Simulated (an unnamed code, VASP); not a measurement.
# One calculation of Rh, two programs

POSCAR

```
Rh
1.0
    0.0000000000      1.9015500000      1.8920422500
    1.9015500000      0.0000000000      1.8920422500
    1.9015500000      1.9015500000      0.0000000000
Rh
1
Direct
    0.0000000000      0.0000000000      0.0000000000
```

INCAR.step1

```
SYSTEM = Rh
PREC = Accurate ; ENCUT = 520
ISMEAR = 0 ; SIGMA = 0.15
LREAL = .FALSE. ; LASPH = .TRUE.
NELM = 60 ; NBANDS = 14
GGA = PE ; ALGO = Normal
EDIFF = 1E-4 ; LWAVE = .TRUE.
LCHARG = .FALSE.
```

Contents of INCAR.step2:

```
SYSTEM = Rh
PREC = Accurate ; ENCUT = 520
EDIFF = 1E-6 ; ISMEAR = 0
SIGMA = 0.15 ; LREAL = .FALSE.
LASPH = .TRUE. ; NELM = 60
ALGO = Normal ; ISIF = 2
LWAVE = .FALSE. ; LCHARG = .FALSE.
METAGGA = R2SCAN ; LMIXTAU = .TRUE.
NBANDS = 14 ; ISTART = 1
```

KPOINTS

```
regular mesh
0
G
  22 22 22
  0 0 0
```

Input for the unnamed code:

```yaml
crystal:
  lattice:
    - [0.0, 1.90155, 1.89204225]
    - [1.90155, 0.0, 1.89204225]
    - [1.90155, 1.90155, 0.0]
  atoms:
    - { symbol: Rh, position: [0.0, 0.0, 0.0] }
basis:
  ecutwfc: 500
kpoints:
  mp_grid: { grid: [22, 22, 22] }
hamiltonian:
  xc: r2scan
scf:
  occupations: { method: gaussian, width: 0.15 }
output:
  forces: true
  stress: true
  eigenvalues: true
```

Change from the starting cell: strain -0.0050 x Voigt [0, 0, 1, 0, 0, 0], atoms carried along.

Alike in both runs: task single point; functional r2SCAN; k mesh 22 × 22 × 22; occupations gaussian, width 0.15 eV; no spin polarisation.

```csv
,VASP,unnamed code
version,VASP 6.6.1,unnamed code
potentials or method,"VASP PAW PBE potentials, release 64 (Rh_pv)","scalar-relativistic, plane waves, PAW"
plane-wave cutoff (eV),520,500
valence electrons in the cell,15,17
```

```tsv
	VASP	unnamed code	unnamed code less VASP
gap on the k mesh at the Fermi level (eV)	none	none	-
pressure (GPa)	2.0	0.8	-1.24
traceless stress, the component that is largest in VASP (GPa)	0.83	0.82	-0.005
```

VASP's potentials were made for PBE, not for r2SCAN. A gap of «none» marks a metal or a gap that the smearing closes. VASP's potentials hold 15 valence electrons a cell and the unnamed code's 17, so a difference there can come from the potentials and not from the codes.

Run times:

- unnamed code: 13 s of wall time on 1 thread of an Intel Xeon at 2.7 GHz, started by `dft run input.yaml --threads 1 --pin off --max-ram 2560MiB --backend cpu --events-out ev --progress --plain --runs-dir out`.

Each time is that of a single run on a shared host, so it is rough. A run may also have computed things that aren't shown. The unnamed code was a development build. These times show the scale of the cost.
